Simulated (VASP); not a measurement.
Runs of VASP 6.6.1 on SrB. The structure is that of space group Pm-3m (No. 221), or close to it. The cells are those of the table. The cell was generated, and may not be a known phase.

| task | cell | k mesh | cutoff (eV) | gap on the mesh (eV) | pressure (GPa) | relaxed volume (Å³/atom) |
| --- | --- | --- | --- | --- | --- | --- |
| relaxation of cell and atoms | relaxed from a = 3.510 Å, 2 atoms | 16 × 16 × 16 | 600 | none | 0.0 | 21.55 |
| single point | a = 3.501 Å, 2 atoms | 16 × 16 × 16 | 520 | none | 0.2 | - |
| single point | a = 3.510 Å, 2 atoms | 6 × 6 × 6 | 520 | none | 0.2 | - |
| relaxation of cell and atoms | relaxed from a = 3.451, b = 3.451, c = 3.563 Å, 2 atoms | 6 × 6 × 6 | 600 | none | -0.1 | (a) |

Alike in all rows: level PBE; potentials or basis VASP PAW PBE potentials, release 64 (Sr_sv, B); no spin polarisation; smearing gaussian 0.1 eV.

Q: Fill in the values left out.

A: (a) 21.73.

Caveats: an odd number of electrons without spin polarisation forces a metal; a magnetic or distorted state may lie lower.

A k mesh can miss the band edges, and the runs leave out spin-orbit coupling on Sr.

A gap of «none» marks levels without a gap at the run's occupations.

Wall time of the runs with 2 atoms in the input: PBE single point (2 runs), 9.1 to 34 s each; PBE cell relaxation (2 runs), 28 to 43 s each. They ran on one MPI rank of Intel Xeon 6975P-C (Granite Rapids). Launch command: `mpirun -np 1 vasp_std > vasp.out`. The times give a sense of scale, and aren't a controlled comparison. The hosts were shared with other jobs.
